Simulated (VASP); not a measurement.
# Si2B3: single point with PBE

The system is Si2B3.

```xyz
5
Lattice="3.1648 0.0000 0.0000 -1.3545 3.0387 0.0000 -0.2184 -0.9267 5.5394" Properties=species:S:1:pos:R:3 pbc="T T T"
Si   -0.1646    0.1252    1.8403
Si    1.7035    1.5830    4.3681
B     0.0115    0.3756    5.2635
B     1.7582    1.4567    0.6546
B     1.3980    1.1314    2.4145
```

* Program: VASP 6.6.1
* Task: single point
* Functional: PBE
* Potentials or basis: VASP PAW PBE potentials, release 64 (Si, B)
* Cutoff: 500 eV
* k mesh: 6 × 6 × 4
* Occupations: gaussian, width 0.1 eV
* Spin: no spin polarisation

* Pressure: -0.1 GPa
* Largest force: 0.120 eV/Å
* Band gap on the k mesh: zero (an odd number of electrons rules out a gap without spin polarisation)

Forces on the atoms (eV/Å):
```
Si  -0.042  0.029 -0.010
Si   0.002 -0.053 -0.108
B   -0.077  0.045  0.013
B    0.047 -0.042  0.066
B    0.070  0.021  0.039
```

Stress tensor (GPa, compression positive):
```
-0.19 -0.73  0.24
-0.73 -0.82  0.35
 0.24  0.35  0.73
```

Levels at points of the mesh, in eV from the Fermi level:
```
           k point  band 5  band 6  band 7  band 8  band 9  band 10  band 11  band 12
(0.00, 0.00, 0.00)   -2.49   -1.30   -0.46   -0.05    1.10     2.35     3.56     4.21
(0.50, 0.00, 0.00)   -5.87   -4.48   -3.76   -2.09    0.26     1.57     3.16     3.84
(0.00, 0.50, 0.00)   -5.39   -4.17   -3.71   -1.04    0.54     2.18     3.08     4.26
(0.50, 0.50, 0.00)   -6.06   -4.63   -4.25   -3.37   -1.67     0.92     3.14     4.20
(0.00, 0.00, 0.50)   -2.94   -2.31   -0.81   -0.44    0.68     2.92     3.68     4.35
(0.50, 0.00, 0.50)   -4.40   -3.87   -2.47   -2.08   -0.32     0.52     1.50     3.14
(0.00, 0.50, 0.50)   -4.73   -3.55   -2.59   -1.71   -0.58     2.01     2.71     3.13
(0.50, 0.50, 0.50)   -4.74   -3.95   -3.66   -1.92   -1.77     0.80     1.14     2.96
```

Run time: 58 s on 1 thread of AMD EPYC (Zen 3), with other jobs on the host, peak memory 0.16 GiB.

Caveat: the k points lie up to 0.36 Å⁻¹ apart, too coarse for converged energies and pressures of a metal; an odd number of electrons without spin polarisation forces a metal; a magnetic or distorted state may lie lower.
